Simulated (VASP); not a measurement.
The system is ZnSnP2.

```
Zn Sn P
1.0
    -2.82375    2.82375    5.66217
     2.82375   -2.82375    5.66217
     2.82375    2.82375   -5.66217
Zn Sn P
2 2 4
Cartesian
  0.0000 2.8238 2.8311
  0.0000 0.0000 0.0000
  2.8238 0.0000 2.8311
  0.0000 0.0000 5.6622
  1.2911 1.4119 1.4155
  -1.4119 1.5326 4.2466
  4.2356 1.2911 -1.4155
  1.5326 1.4119 7.0777
```

- Program: VASP 6.6.1
- Task: relaxation of cell and atoms
- Functional: PBE
- Potentials or basis: VASP PAW PBE potentials, release 64 (Zn, Sn_d, P)
- Cutoff: 500 eV
- k mesh: 6 × 6 × 6
- Occupations: fermi-dirac, width 0.02 eV
- Spin: no spin polarisation

At the start: pressure 2.1 GPa; volume 22.57 Å³/atom.

**Question.** How do energy, volume and symmetry change on relaxing?

**Answer.** Over 5 steps the energy falls by 4.3 meV/atom and the volume is 23.24 Å³/atom (+2.9 %); space group I-42d (No. 122, to 0.1 Å) before and after.

The path:
```
step  energy change (eV)  largest force (eV/Å)  pressure (GPa)  volume (Å³)
   1              0.0000                0.0873            2.10       180.59
   2             -0.0276                0.0459           -0.86       188.44
   3             -0.0346                0.0068            0.01       185.94
   4             -0.0346                0.0084           -0.04       186.04
   5             -0.0346                0.0032            0.02       185.92
```

Final structure:
```
Zn Sn P
1.0
    -2.85134    2.85134    5.71687
     2.85134   -2.85134    5.71687
     2.85134    2.85134   -5.71687
Zn Sn P
2 2 4
Direct
  0.75000 0.25000 0.50000
  0.00000 0.00000 0.00000
  0.25000 0.75000 0.50000
  0.50000 0.50000 0.00000
  0.37500 0.35317 0.47817
  0.64683 0.12500 0.02183
  0.10317 0.62500 0.97817
  0.87500 0.89683 0.52183
```

A run of the PBE cell relaxation behind this (8 atoms in its input) needed 15 min (wall time) on one MPI rank of AMD EPYC 9R45 (Zen 5). Launch command: `mpirun -np 1 vasp_std > vasp.out`. The host was shared with other jobs.
